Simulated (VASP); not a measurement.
Li2O: single point with PBE

Crystal: Li2O.

```
Li O
1.0
     0.00000    2.30500    2.30500
     2.30500    0.00000    2.30500
     2.30500    2.30500    0.00000
Li O
2 1
Direct
  0.25000 0.25000 0.25000
  0.75000 0.75000 0.75000
  0.00000 0.00000 0.00000
```

```yaml
Program: VASP 6.6.1
Task: single point
Functional: PBE
Potentials_or_basis: VASP PAW PBE potentials, release 64 (Li_sv, O)
Cutoff: 750 eV
k_mesh: 14 × 14 × 14
Occupations: gaussian, width 0.05 eV
Spin: no spin polarisation
Dipole_correction: no
Further_INCAR_settings: ALGO = Normal; EDIFF = 1e-06; NBANDS = 13
```

```
Pressure               : 0.5 GPa
Band gap on the k mesh : 4.99 eV (least direct gap 5.31 eV)
```

Levels at points of the mesh, in eV from the valence-band top:
```tsv
k point	band 2	band 3	band 4	band 5	band 6	band 7	band 8	band 9	band 10	band 11
(0.00, 0.00, 0.00)	-42.63	-15.46	0.00	0.00	0.00	5.31	11.97	11.97	11.97	19.07
(0.50, 0.00, 0.00)	-42.79	-15.23	-2.79	-0.45	-0.45	9.25	9.87	12.10	12.10	17.91
(0.50, 0.50, 0.00)	-42.73	-15.18	-1.61	-1.39	-1.39	4.99	13.60	13.60	14.80	15.81
```

It took 47 s on 1 thread of Intel(R) Xeon(R) Platinum 8488C (Sapphire Rapids), on a shared host, peak memory 0.19 GiB.

A k mesh can miss the band edges.
